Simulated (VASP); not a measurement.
Input of a VASP 6.6.1 run:

File POSCAR:

```
NaLuH3
1.0
    3.5704780000      0.0000000000      0.0000000000
    0.0000000000      3.5704780000      0.0000000000
    0.0000000000      0.0000000000      3.5704780000
Na Lu H
1 1 3
Direct
    0.5000000000      0.5000000000      0.5000000000
    0.0000000000      0.0000000000      0.0000000000
    0.0000000000      0.0000000000      0.5000000000
    0.5000000000      0.0000000000      0.0000000000
    0.0000000000      0.5000000000      0.0000000000
```

The input INCAR.step1:

```
PREC = Accurate ; ENCUT = 660
ISMEAR = -1 ; SIGMA = 0.1
LREAL = F ; LASPH = T
NELM = 200 ; LDAU = T
LDAUTYPE = 2 ; LDAUL = -1 3 -1
LDAUU = 0 4.13 0 ; LDAUJ = 0 0 0
NBANDS = 26 ; GGA = PE
ALGO = Normal ; EDIFF = 1E-5
LWAVE = T ; LCHARG = F
GGA_COMPAT = F
```

File INCAR.step2:

```
PREC = Accurate ; ENCUT = 660
EDIFF = 1E-6 ; ISMEAR = -1
SIGMA = 0.1 ; LREAL = F
LASPH = T ; NELM = 200
ALGO = Normal ; ISIF = 2
LWAVE = F ; LCHARG = T
LDAU = T ; LDAUTYPE = 2
LDAUL = -1 3 -1 ; LDAUU = 0 4.13 0
LDAUJ = 0 0 0 ; LDAUPRINT = 1
METAGGA = R2SCAN ; LMIXTAU = T
LELF = T ; LVHAR = T
NBANDS = 26 ; ISTART = 1
GGA_COMPAT = F
```

KPOINTS

```
regular mesh
0
Gamma
  9 9 9
```

Potentials or basis: VASP PAW PBE potentials, release 64 (Na_pv, Lu, H).

The run is started by

```sh
$ cat potpaw_PBE.64/Na_pv/POTCAR potpaw_PBE.64/Lu/POTCAR potpaw_PBE.64/H/POTCAR > POTCAR
$ cp INCAR.step1 INCAR
$ mpirun -np 1 vasp_std > vasp.out
$ cp INCAR.step2 INCAR
$ mpirun -np 1 vasp_std > vasp.out
```

(1) What does it give for the pressure?

(2) Predict the band gap on the k mesh.

## Answers

(1) 39.7 GPa.

(2) zero (an odd number of electrons rules out a gap without spin polarisation).

Caveat: the cell stands under pressure; the PAW data sets were made with another functional, which shifts forces and pressure a little; spin-orbit coupling is left out, which moves the levels of the heavy elements; an odd number of electrons without spin polarisation forces a metal; a magnetic or distorted state may lie lower; U without spin polarisation on a metal has little footing; the U is typed as a test and isn't derived for this compound.

Run time: the r2SCAN+U single point behind this (5 atoms in its input) took 3.3 min on one MPI rank of Intel Xeon (Emerald Rapids). The host was shared, so the time is rough.
